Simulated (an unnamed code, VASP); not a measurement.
## Ge: VASP beside the unnamed code

```xyz
2
Lattice="-2.5745 2.5745 1.3974 2.5745 -2.5745 1.3974 2.5745 2.5745 -1.3974" Properties=species:S:1:pos:R:3 pbc="T T T"
Ge    2.5745    0.0000    0.6987
Ge    0.0000    0.0000    1.3974
```

Alike in both runs: task relaxation of cell and atoms; functional LDA; k mesh 13 × 13 × 13; no spin polarisation.

|  | VASP | unnamed code |
| --- | --- | --- |
| version | VASP 6.6.1 | unnamed code |
| potentials or method | VASP PAW LDA potentials, release 64 (Ge_d), cutoff 600 eV | plane waves, PAW |
| occupations | fermi-dirac, width 0.1 eV | fermi-dirac |
| valence electrons in the cell | 28 | 28 |

|  | VASP | unnamed code | unnamed code less VASP |
| --- | --- | --- | --- |
| relaxed volume (Å³/atom) | 17.95 | 17.92 | -0.024 |
| relaxed length of the cell vector where the two differ most in proportion (Å) | 3.846 | 3.845 | -0.0012 |

LDA's correlation is that of Perdew and Zunger in VASP and of Perdew and Wang (1992) in the unnamed code.
